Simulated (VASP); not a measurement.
# BN (P6_3/mmc) in VASP: notebook, part 2 of 2

VASP 6.6.1. Earlier steps stand in the parts before.

### 3 Single point, PBE

This run uses another cell than the first one, of 8.21 Å³/atom.

File INCAR:

```
ALGO = Normal
EDIFF = 1E-6
ENCUT = 600
GGA = PE
GGA_COMPAT = False
ISIF = 2
ISMEAR = 0
LASPH = True
LCHARG = False
LREAL = False
LWAVE = False
NBANDS = 16
NELM = 120
PREC = Accurate
SIGMA = 0.02
```

File KPOINTS:

```
k-points
0
Gamma
  18 18 6
```

File POSCAR:

```
BN
1.0
    2.4969713726      0.0000000000      0.0000000000
   -1.2484856863      2.1624406412      0.0000000000
    0.0000000000      0.0000000000      6.0836481443
B N
2 2
Direct
    0.3333333333      0.6666666667      0.2500000000
    0.6666666667      0.3333333333      0.7500000000
    0.3333333333      0.6666666667      0.7500000000
    0.6666666667      0.3333333333      0.2500000000
```

Potentials or basis: VASP PAW PBE potentials, release 64 (B, N).

The run is started by

```console
> cat potpaw_PBE.64/B/POTCAR potpaw_PBE.64/N/POTCAR > POTCAR
> mpirun -np 1 vasp_std > vasp.out
```

OUTCAR:

```text
EDIFF = 1E-6
   ENCUT = 600
   GGA = PE
   ISIF = 2
   ISMEAR = 0
   LASPH = True
   LREAL = False
   NELM = 120
   PREC = Accurate

 ion  position               nearest neighbor table
   1  0.333  0.667  0.250-   4 1.44   4 1.44   4 1.44
   2  0.667  0.333  0.750-   3 1.44   3 1.44   3 1.44
   3  0.333  0.667  0.750-   2 1.44   2 1.44   2 1.44
   4  0.667  0.333  0.250-   1 1.44   1 1.44   1 1.44

  LATTYP: Found a hexagonal cell.
 ALAT       =     2.4969713726
 C/A-ratio  =     2.4364108500

  Lattice vectors:

 A1 = (   2.4969713726,   0.0000000000,   0.0000000000)
 A2 = (  -1.2484856863,   2.1624406412,   0.0000000000)
 A3 = (   0.0000000000,   0.0000000000,   6.0836481443)

Analysis of symmetry for initial positions (statically):
=====================================================================
 Subroutine PRICEL returns:
 Original cell was already a primitive cell.

 Routine SETGRP: Setting up the symmetry group for a
 hexagonal supercell.

 Subroutine GETGRP returns: Found 24 space group operations
[... 167 lines left out ...]
  ---------------------------------------------------
  free energy    TOTEN  =       -35.05950921 eV

  energy without entropy =      -35.05950921  energy(sigma->0) =      -35.05950921

 E-fermi :   3.2820     XC(G=0): -10.6669

 val. band max:        3.1337905849   @ k =   0.2778   0.2778   0.0000
 cond. band min:       7.2463615148   @ k =   0.5000  -0.0000   0.0000
 fundamental gap:      4.1125709299
 Fermi energy:         3.2819738668

 k-point     1 :       0.0000    0.0000    0.0000
  band No.  band energies     occupation
      1     -14.9261      2.00000
      2     -14.3721      2.00000
      3      -3.6430      2.00000
      4      -0.4702      2.00000
      5       1.7193      2.00000
      6       1.7193      2.00000
[... 433 lines left out ...]
      3      -5.5190      2.00000
      4      -5.3689      2.00000
      5      -1.7437      2.00000
      6      -1.5895      2.00000
[... 8 lines left out ...]
     15      18.0637      0.00000
     16      23.0688      0.00000

 [... further k-points ...]
[... 5 lines left out ...]
  --------------------------------------------------------------------------------------
  -------------------------------------------------------------------------------------
  Total        1.5328394      1.5328394      1.4834000      0.0000000      0.0000000      0.0000000
  in kB       74.7627689     74.7627689     72.3514102      0.0000000      0.0000000      0.0000000
  external PRESSURE =      73.9589827 kB  Pullay stress =       0.0000000 kB

 VOLUME and BASIS-vectors are now :
 -----------------------------------------------------------------------------
  energy-cutoff  :      600.00
  volume of cell :       32.85
      direct lattice vectors                 reciprocal lattice vectors
     2.496971373  0.000000000  0.000000000     0.400485168  0.231220220  0.000000000
    -1.248485686  2.162440641  0.000000000     0.000000000  0.462440439  0.000000000
     0.000000000  0.000000000  6.083648144     0.000000000  0.000000000  0.164375055

 POSITION                                       TOTAL-FORCE (eV/Angst)
 -----------------------------------------------------------------------------------
     -0.00000      1.44163      1.52091         0.000000      0.000000      0.000000
      1.24849      0.72081      4.56274        -0.000000      0.000000      0.000000
     -0.00000      1.44163      4.56274        -0.000000      0.000000      0.000000
      1.24849      0.72081      1.52091        -0.000000     -0.000000      0.000000
 -----------------------------------------------------------------------------------
    total drift:                               -0.000000      0.000000      0.000000

  FREE ENERGIE OF THE ION-ELECTRON SYSTEM (eV)
  ---------------------------------------------------
  free  energy   TOTEN  =       -35.0595092137 eV

  energy  without entropy=      -35.0595092137  energy(sigma->0) =      -35.05950921
```

OSZICAR:

```text
N       E                     dE             d eps       ncg     rms          rms(c)
DAV:   1     0.554908933354E+02    0.55491E+02   -0.87636E+03  4744   0.105E+03
DAV:   2    -0.351373983922E+02   -0.90628E+02   -0.81920E+02  6464   0.250E+02
DAV:   3    -0.385273727091E+02   -0.33900E+01   -0.33756E+01  6232   0.480E+01
DAV:   4    -0.385460155424E+02   -0.18643E-01   -0.18640E-01  5904   0.370E+00
DAV:   5    -0.385461568726E+02   -0.14133E-03   -0.14133E-03  6064   0.315E-01    0.113E+01
DAV:   6    -0.353938678205E+02    0.31523E+01   -0.48827E+00  6120   0.184E+01    0.504E+00
DAV:   7    -0.351292349494E+02    0.26463E+00   -0.59352E-01  6384   0.583E+00    0.316E+00
DAV:   8    -0.350637505363E+02    0.65484E-01   -0.20555E-01  6248   0.316E+00    0.465E-01
DAV:   9    -0.350587257288E+02    0.50248E-02   -0.13940E-02  5648   0.108E+00    0.199E-01
DAV:  10    -0.350594377275E+02   -0.71200E-03   -0.12244E-03  5632   0.272E-01    0.350E-02
DAV:  11    -0.350595008717E+02   -0.63144E-04   -0.89722E-05  5912   0.806E-02    0.235E-02
DAV:  12    -0.350595091096E+02   -0.82378E-05   -0.22704E-05  5432   0.364E-02    0.262E-03
DAV:  13    -0.350595092137E+02   -0.10409E-06   -0.51947E-07  4984   0.575E-03
   1 F= -.35059509E+02 E0= -.35059509E+02  d E =-.502348E-28
```

Wall time 63 s (1 thread of Intel Xeon (Emerald Rapids), shared host); peak memory 0.21 GiB.

Results:

* Free energy: -35.0595 eV
* Pressure: 7.4 GPa
* Band gap on the k mesh: 4.11 eV (least direct gap 4.42 eV)

Stress tensor (GPa, compression positive):
```
7.48 0.00 0.00
0.00 7.48 0.00
0.00 0.00 7.24
```

Caveat: the cell stands under pressure; this functional lacks dispersion, which binds layers or chains, so the pressure and a relaxed spacing across them are unreliable.

### 4 Single point, PBE

This run uses another cell than the first one, of 7.31 Å³/atom.

File INCAR:

```
PREC = Accurate ; ENCUT = 600
EDIFF = 1E-6 ; ISMEAR = 0
SIGMA = 0.02 ; LREAL = F
LASPH = T ; NELM = 120
ALGO = Normal ; ISIF = 2
LWAVE = F ; LCHARG = F
GGA = PE ; NBANDS = 16
GGA_COMPAT = F
```

File KPOINTS:

```
regular mesh
0
Gamma
  18 18 6
```

File POSCAR:

```
BN
1.0
    2.4800819113      0.0000000000      0.0000000000
   -1.2400409557      2.1478139386      0.0000000000
    0.0000000000      0.0000000000      5.4883660531
B N
2 2
Direct
    0.3333333333      0.6666666667      0.2500000000
    0.6666666667      0.3333333333      0.7500000000
    0.3333333333      0.6666666667      0.7500000000
    0.6666666667      0.3333333333      0.2500000000
```

The run is started by

```console
> cat potpaw_PBE.64/B/POTCAR potpaw_PBE.64/N/POTCAR > POTCAR
> mpirun -np 1 vasp_std > vasp.out
```

Run time: 77 s. Hardware: 1 thread of Intel Xeon 8481C, shared host; peak memory 0.19 GiB.

The run converged. Its results:

```yaml
Free_energy: -34.7782 eV
Pressure: 18.6 GPa
Band_gap_on_the_k_mesh: 4.01 eV (least direct gap 4.33 eV)
```

Stress tensor (GPa, compression positive):
```
18.75  0.00  0.00
 0.00 18.75  0.00
 0.00  0.00 18.43
```

Levels at points of the mesh, in eV from the valence-band top:
```
           k point  band 5  band 6  band 7  band 8  band 9  band 10  band 11  band 12
(0.00, 0.00, 0.00)   -1.58   -1.58   -1.37   -1.37    6.90    11.36    11.36    11.85
(0.50, 0.00, 0.00)   -4.52   -4.20   -2.59   -0.27    4.10     6.80     9.67    10.01
(0.00, 0.00, 0.50)   -1.48   -1.48   -1.48   -1.48   10.22    10.22    11.60    11.60
(0.50, 0.00, 0.50)   -4.37   -4.37   -1.17   -1.17    4.58     4.58    10.12    10.12
```

Caveat: the cell stands under pressure.

### 5 Summary

```tsv
cell	k mesh	smearing	gap on the mesh (eV)	pressure (GPa)
a = 2.498, b = 2.498, c = 6.636 Å, angles 90.0, 90.0, 120.0°, 4 atoms	9 × 9 × 4	gaussian 0.1 eV	4.41	5.0
a = 2.497, b = 2.497, c = 6.084 Å, angles 90.0, 90.0, 120.0°, 4 atoms	18 × 18 × 6	gaussian 0.02 eV	4.11	7.4
a = 2.480, b = 2.480, c = 5.488 Å, angles 90.0, 90.0, 120.0°, 4 atoms	18 × 18 × 6	gaussian 0.02 eV	4.01	18.6
```

Alike in all rows: task single point; level PBE; potentials or basis VASP PAW PBE potentials, release 64 (B, N); no spin polarisation; cutoff (eV) 600.

Caveats: the cell stands under pressure; this functional lacks dispersion, which binds layers or chains, so the pressure and a relaxed spacing across them are unreliable (at least some runs).

Absolute energies hang on the potentials; compare differences alone.
